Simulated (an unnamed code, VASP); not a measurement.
# Two plane-wave programs on SiS3

```
Si S
1.0
     5.73584    0.00000    0.00000
    -2.86792    4.96739    0.00000
     0.00000    0.00000    5.08309
Si S
2 6
Direct
  0.33333 0.66667 0.25000
  0.66667 0.33333 0.75000
  0.80066 0.60133 0.25000
  0.19934 0.80066 0.75000
  0.39867 0.19934 0.25000
  0.19934 0.39867 0.75000
  0.80066 0.19934 0.25000
  0.60133 0.80066 0.75000
```

Alike in both runs: functional r2SCAN; k mesh 3 × 3 × 4; occupations gaussian, width 0.1 eV; no spin polarisation.

The unnamed code relaxed the structure, and its values are those at the end. VASP's run is a single point on that final structure, the one shown.

|  | VASP | unnamed code |
| --- | --- | --- |
| version | VASP 6.6.1 | unnamed code |
| potentials or method | VASP PAW PBE potentials, release 64 (Si, S) | scalar-relativistic, plane waves, PAW |
| plane-wave cutoff (eV) | 520 | 500 |
| valence electrons in the cell | 44 | 44 |

|  | VASP | unnamed code | unnamed code less VASP |
| --- | --- | --- | --- |
| gap on the k mesh at the Fermi level (eV) | none | none | - |
| pressure (GPa) | -0.2 | 0.1 | +0.30 |
| rms of the force components (eV/Å) | 0.037 | 0.005 | -0.0320 |

VASP's potentials were made for PBE, not for r2SCAN. A gap of «none» marks a metal or a gap that the smearing closes.

The k mesh is coarse, so the values compare programs but aren't converged.

Cost of the runs:

|  | unnamed code | VASP |
| --- | --- | --- |
| wall time | 30 s | not given |
| run on | 1 thread | 1 core |
| processor | Intel Xeon 6975P-C (Granite Rapids) | Intel Xeon 6975P-C (Granite Rapids) |
| launch command | `dft run input.yaml --threads 1 --pin off --max-ram 2560MiB --backend cpu --events-out ev --progress --plain --runs-dir out` | `mpirun -np 1 vasp_std > vasp.out` |

Each time is that of a single run on a shared host, so it is rough. The unnamed code's time covers its whole relaxation, of 8 steps. The unnamed code was a development build. These times show the scale of the cost.
